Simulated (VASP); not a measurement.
# RbLaH (P1) in VASP: single point with PBE

Aim: the single point of RbLaH with PBE.

All numbers are computed with VASP 6.6.1; they aren't measurements. Logs are shortened: lines on timing, memory, paths and dates and some standing lists are left out, and cuts for length are marked.

## (1) The cell of the first run

The typed cell holds 6 atoms: a = 4.214 Å, b = 4.214 Å, c = 9.255 Å, α = 90.00°, β = 90.00°, γ = 90.00°.

## (2) Single point, PBE

Input file INCAR:

```
SYSTEM = RbLaH
  PREC = Accurate
  ENCUT = 400
  EDIFF = 1E-6
  ISMEAR = 1
  SIGMA = 0.15
  LREAL = .FALSE.
  LASPH = .TRUE.
  NELM = 200
  ALGO = Normal
  ISIF = 2
  LWAVE = .FALSE.
  LCHARG = .FALSE.
  GGA = PE
  NBANDS = 30
  GGA_COMPAT = .FALSE.
  LMAXMIX = 6
```

Input file KPOINTS:

```
regular mesh
0
G
  4 4 2
  0 0 0
```

Input file POSCAR:

```
RbLaH
1.0
    4.2138920000      0.0000000000      0.0000000000
    0.0000000000      4.2138920000      0.0000000000
    0.0000000000      0.0000000000      9.2548280000
La H Rb
2 2 2
Direct
   -0.0003405403      0.5024507035      0.1598735276
    0.5013645343     -0.0004060379      0.8409982336
    0.0632412981     -0.0024058519      0.0200614209
    0.4891762769      0.4554739419     -0.0122972572
   -0.0046337210      0.4963641688      0.6744455975
    0.5025885808     -0.0023685942      0.3254257129
```

Potentials or basis: VASP PAW PBE potentials, release 64 (La, H, Rb_sv).

Command:

```console
cat potpaw_PBE.64/La/POTCAR potpaw_PBE.64/H/POTCAR potpaw_PBE.64/Rb_sv/POTCAR > POTCAR
mpirun -np 1 vasp_std > vasp.out
```

OUTCAR:

```text
SYSTEM = RbLaH
   PREC = Accurate
   ENCUT = 400
   EDIFF = 1E-6
   ISMEAR = 1
   LREAL = .FALSE.
   LASPH = .TRUE.
   NELM = 200
   ISIF = 2
   GGA = PE

 ion  position               nearest neighbor table
   1  1.000  0.502  0.160-   6 3.33   6 3.35   6 3.36   6 3.37   5 4.49
   2  0.501  1.000  0.841-   5 3.33   5 3.35   5 3.36   5 3.38   6 4.48
   3  0.063  0.998  0.020-
   4  0.489  0.455  0.988-
   5  0.995  0.496  0.674-   2 3.33   2 3.35   2 3.36   2 3.38   6 4.38   6 4.38   6 4.41   6 4.41
                             1 4.49
   6  0.503  0.998  0.325-   1 3.33   1 3.35   1 3.36   1 3.37   5 4.38   5 4.38   5 4.41   5 4.41
                             2 4.48

  LATTYP: Found a simple tetragonal cell.
 ALAT       =     4.2138920000
 C/A-ratio  =     2.1962660647

  Lattice vectors:

 A1 = (   4.2138920000,   0.0000000000,   0.0000000000)
 A2 = (   0.0000000000,   4.2138920000,   0.0000000000)
 A3 = (   0.0000000000,   0.0000000000,   9.2548280000)

Analysis of symmetry for initial positions (statically):
=====================================================================
 Subroutine PRICEL returns:
 Original cell was already a primitive cell.

 Routine SETGRP: Setting up the symmetry group for a
 simple tetragonal supercell.

 Subroutine GETGRP returns: Found  1 space group operations
 (whereof  1 operations were pure point group operations)
 out of a pool of 16 trial point group operations.

The static configuration has the point symmetry C_1 .

Analysis of symmetry for dynamics (positions and initial velocities):
=====================================================================
 Subroutine PRICEL returns:
 Original cell was already a primitive cell.

 Routine SETGRP: Setting up the symmetry group for a
 simple tetragonal supercell.

 Subroutine GETGRP returns: Found  1 space group operations
 (whereof  1 operations were pure point group operations)
 out of a pool of 16 trial point group operations.

The dynamic configuration has the point symmetry C_1 .

 Subroutine INISYM returns: Found  1 space group operations
 (whereof  1 operations are pure point group operations),
 and found     1 'primitive' translations

----------------------------------------------------------------------------------------

                                     Primitive cell

  volume of cell :     164.3369

  direct lattice vectors                    reciprocal lattice vectors
     4.213892000  0.000000000  0.000000000     0.237310306  0.000000000  0.000000000
     0.000000000  4.213892000  0.000000000     0.000000000  0.237310306  0.000000000
     0.000000000  0.000000000  9.254828000     0.000000000  0.000000000  0.108051711

  length of vectors
     4.213892000  4.213892000  9.254828000     0.237310306  0.237310306  0.108051711

  position of ions in fractional coordinates (direct lattice)
     0.999659460  0.502450704  0.159873528
     0.501364534  0.999593962  0.840998234
     0.063241298  0.997594148  0.020061421
     0.489176277  0.455473942  0.987702743
     0.995366279  0.496364169  0.674445597
     0.502588581  0.997631406  0.325425713

  ion indices of the primitive-cell ions
   primitive index   ion index
                 1           1
                 2           2
                 3           3
                 4           4
                 5           5
                 6           6

----------------------------------------------------------------------------------------

 KPOINTS: regular mesh

Automatic generation of k-mesh.
 Grid dimensions read from file:
 generate k-points for:    4    4    2

 Generating k-lattice:

  Cartesian coordinates                     Fractional coordinates (reciprocal lattice)
     0.059327577  0.000000000  0.000000000     0.250000000  0.000000000  0.000000000
     0.000000000  0.059327577  0.000000000     0.000000000  0.250000000  0.000000000
     0.000000000  0.000000000  0.054025855     0.000000000  0.000000000  0.500000000

  Length of vectors
     0.059327577  0.059327577  0.054025855

  Shift w.r.t. Gamma in fractional coordinates (k-lattice)
     0.000000000  0.000000000  0.000000000

 Subroutine IBZKPT returns following result:
 ===========================================

 Found     20 irreducible k-points:

 Following reciprocal coordinates:
            Coordinates               Weight
  0.000000  0.000000  0.000000      1.000000
  0.250000  0.000000  0.000000      2.000000
  0.000000  0.250000  0.000000      2.000000
  0.500000  0.000000  0.000000      1.000000
  0.000000  0.500000  0.000000      1.000000
  0.250000  0.250000  0.000000      2.000000
[... 12 lines left out ...]
 -0.250000  0.500000  0.500000      2.000000
  0.500000  0.500000  0.500000      1.000000
   k-points           NKPTS =     20   k-points in BZ     NKDIM =     20   number of bands    NBANDS=     30
   number of dos      NEDOS =    301   number of ions     NIONS =      6
   total plane-waves  NPLWV =  47040
   dimension x,y,z NGX =    28 NGY =   28 NGZ =   60
   dimension x,y,z NGXF=    56 NGYF=   56 NGZF=  120
   ions per type =               2   2   2
   NGX,Y,Z   is equivalent  to a cutoff of  11.05, 11.05, 10.78 a.u.
   NGXF,Y,Z  is equivalent  to a cutoff of  22.09, 22.09, 21.56 a.u.
 SYSTEM =  RbLaH
   PREC   = accura    normal or accurate (medium, high low for compatibility)
   ISTART =      0    job   : 0-new  1-cont  2-samecut
   ICHARG =      2    charge: 1-file 2-atom 10-const
   ISPIN  =      1    spin polarized calculation?
   LNONCOLLINEAR =      F non collinear calculations
   LSORBIT =      F    spin-orbit coupling
   LASPH  =      T    aspherical Exc in radial PAW
   ENCUT  =  400.0 eV  29.40 Ry    5.42 a.u.   6.87  6.87 15.09*2*pi/ulx,y,z
   NELM   =    200;   NELMIN=  2; NELMDL= -5     # of ELM steps
   EDIFF  = 0.1E-05   stopping-criterion for ELM
   LREAL  =      F    real-space projection
   EDIFFG = 0.1E-04   stopping-criterion for IOM
   NSW    =      0    number of steps for IOM
   IBRION =     -1    ionic relax: 0-MD 1-quasi-New 2-CG
   NFREE  =      0    steps in history (QN), initial steepest desc. (CG)
   ISIF   =      2    stress and relaxation
   ISYM   =      2    0-nonsym 1-usesym 2-fastsym
   POTIM  = 0.5000    time-step for ionic-motion
   TEBEG  =    0.0;   TEEND  =   0.0 temperature during run
   PSTRESS=    0.0 pullay stress
   NELECT =      42.0000    total number of electrons
   NUPDOWN=      -1.0000    fix difference up-down
   EMIN   =  10.00;   EMAX   =-10.00  energy-range for DOS
   EFERMI =   0.00;   METHOD = LEGACY
   ISMEAR =     1;   SIGMA  =   0.15  broadening in eV -4-tet -1-fermi 0-gaus
   EFERMI_NEDOS =   21; number of points for ismear=-14 and -15
   IALGO  =     38    algorithm
   IMIX   =      4    mixing-type and parameters
     AMIX     =   0.40;   BMIX     =  1.00
     AMIX_MAG =   1.60;   BMIX_MAG =  1.00
  volume/ion in A,a.u.               =      27.39       184.83
  Fermi-wavevector in a.u.,A,eV,Ry     =   1.038914  1.963263 14.685340  1.079342
  Thomas-Fermi vector in A             =   2.173420
   LORBIT       =      0    0 simple, 1 ext, 2 COOP (PROOUT), +10 PAW based schemes
   GGA     = PE    functional components
   LHFCALC =     F    Hartree Fock is set to
   AEXX    =    0.0000 exact exchange contribution
   IVDW    =     0    specifies the selected vdW correction
   LEPSILON=     F    determine dielectric tensor
   LRPA    =     F    only Hartree local field effects (RPA)
 non-spin polarized calculation
 Methfessel and Paxton  Order N= 1 SIGMA  =   0.15
  energy-cutoff  :      400.00
  volume of cell :      164.34
 maximum number of plane-waves:      3008
   NGX = 13   NGY = 13   NGZ = 31

 number of electron      41.9999995 magnetization

 Free energy of the ion-electron system (eV)
  ---------------------------------------------------
  ext. energy  EPLUGINS =         0.00000000
  ---------------------------------------------------
  free energy    TOTEN  =       -15.70198572 eV

  energy without entropy =      -15.68607929  energy(sigma->0) =      -15.69668358

 E-fermi :   4.8530     XC(G=0):  -8.6763

 val. band max:        4.8524295112   @ k =   0.2500   0.2500   0.0000
 cond. band min:       4.8591937910   @ k =   0.0000   0.5000   0.5000
 fundamental gap:      0.0067642798
 Fermi energy:         4.8530326751

 k-point     1 :       0.0000    0.0000    0.0000
  band No.  band energies     occupation
      1     -28.5920      2.00000
      2     -28.5557      2.00000
      3     -23.7290      2.00000
      4     -23.7068      2.00000
      5     -12.4511      2.00000
      6     -12.3017      2.00000
[... 22 lines left out ...]
     29       6.0453     -0.00000
     30       6.0494     -0.00000

 k-point     2 :       0.2500    0.0000    0.0000
  band No.  band energies     occupation
      1     -28.5767      2.00000
      2     -28.5493      2.00000
      3     -23.7256      2.00000
      4     -23.7066      2.00000
      5     -12.4997      2.00000
      6     -12.4189      2.00000
[... 22 lines left out ...]
     29       6.0436     -0.00000
     30       6.1176     -0.00000

 k-point     3 :       0.0000    0.2500    0.0000
  band No.  band energies     occupation
      1     -28.5762      2.00000
      2     -28.5488      2.00000
      3     -23.7256      2.00000
      4     -23.7066      2.00000
      5     -12.5145      2.00000
      6     -12.4449      2.00000
[... 22 lines left out ...]
     29       6.0431     -0.00000
     30       6.1102     -0.00000

 k-point     4 :       0.5000    0.0000    0.0000
  band No.  band energies     occupation
      1     -28.5587      2.00000
      2     -28.5454      2.00000
      3     -23.7220      2.00000
      4     -23.7067      2.00000
      5     -12.5759      2.00000
      6     -12.5437      2.00000
[... 484 lines left out ...]
     29       6.1076     -0.00000
     30       6.1143     -0.00000

 k-point    19 :      -0.2500    0.5000    0.5000
  band No.  band energies     occupation
      1     -28.5490      2.00000
      2     -28.5359      2.00000
      3     -23.7115      2.00000
      4     -23.6964      2.00000
      5     -12.6044      2.00000
      6     -12.5903      2.00000
[... 22 lines left out ...]
     29       6.1141     -0.00000
     30       6.1365     -0.00000

 k-point    20 :       0.5000    0.5000    0.5000
  band No.  band energies     occupation
      1     -28.5402      2.00000
      2     -28.5272      2.00000
      3     -23.7009      2.00000
      4     -23.6858      2.00000
      5     -12.6527      2.00000
      6     -12.6517      2.00000
[... 22 lines left out ...]
     29       6.1328     -0.00000
     30       6.1507     -0.00000

------------------------ aborting loop because EDIFF is reached ----------------------------------------

  FORCE on cell =-STRESS in cart. coord.  units (eV):
  Direction    XX          YY          ZZ          XY          YZ          ZX
  --------------------------------------------------------------------------------------
  -------------------------------------------------------------------------------------
  Total        3.2404005      4.1194374      0.1023489      0.0222261      0.2683321     -0.0850902
  in kB       31.5917821     40.1618152      0.9978347      0.2166901      2.6160620     -0.8295739
  external PRESSURE =      24.2504773 kB  Pullay stress =       0.0000000 kB

 VOLUME and BASIS-vectors are now :
 -----------------------------------------------------------------------------
  energy-cutoff  :      400.00
  volume of cell :      164.34
      direct lattice vectors                 reciprocal lattice vectors
     4.213892000  0.000000000  0.000000000     0.237310306  0.000000000  0.000000000
     0.000000000  4.213892000  0.000000000     0.000000000  0.237310306  0.000000000
     0.000000000  0.000000000  9.254828000     0.000000000  0.000000000  0.108051711

 POSITION                                       TOTAL-FORCE (eV/Angst)
 -----------------------------------------------------------------------------------
      4.21246      2.11727      1.47960         0.056440     -0.107532     -2.573460
      2.11270      4.21218      7.78329         0.051074     -0.306690      2.436938
      0.26649      4.20375      0.18566        -0.207915      0.001426      0.045992
      2.06134      1.91932      9.14102         0.083607      0.396926      0.134878
      4.19437      2.09162      6.24188         0.021315      0.005322     -1.201886
      2.11785      4.20391      3.01176        -0.004520      0.010547      1.157538
 -----------------------------------------------------------------------------------
    total drift:                                0.000740      0.000224     -0.000983

  FREE ENERGIE OF THE ION-ELECTRON SYSTEM (eV)
  ---------------------------------------------------
  free  energy   TOTEN  =       -15.7019857184 eV

  energy  without entropy=      -15.6860792929  energy(sigma->0) =      -15.69668358
```

Run time: 46 s. Hardware: 1 thread of Intel Xeon Platinum 8559C (Emerald Rapids), shared host; peak memory 0.24 GiB.

What came out:

| Quantity | Value |
| --- | --- |
| Free energy | -15.7020 eV |
| Pressure | 2.4 GPa |
| Largest force | 2.576 eV/Å |
| Band gap on the k mesh | zero (band 21 reaches 5.79 eV, above the bottom of band 22 at 4.38 eV) |

Forces in eV/Å, atoms in the order of the input:
```
La   0.056 -0.108 -2.573
La   0.051 -0.307  2.437
H   -0.208  0.001  0.046
H    0.084  0.397  0.135
Rb   0.021  0.005 -1.202
Rb  -0.005  0.011  1.158
```

Stress tensor (GPa, compression positive):
```
 3.16  0.02 -0.08
 0.02  4.02  0.26
-0.08  0.26  0.10
```

Caveat: the k points lie up to 0.37 Å⁻¹ apart; spin-orbit coupling is left out, which moves the levels of the heavy elements; forces of over 1 eV/Å act on the atoms, so gaps and moduli don't describe the material at rest.
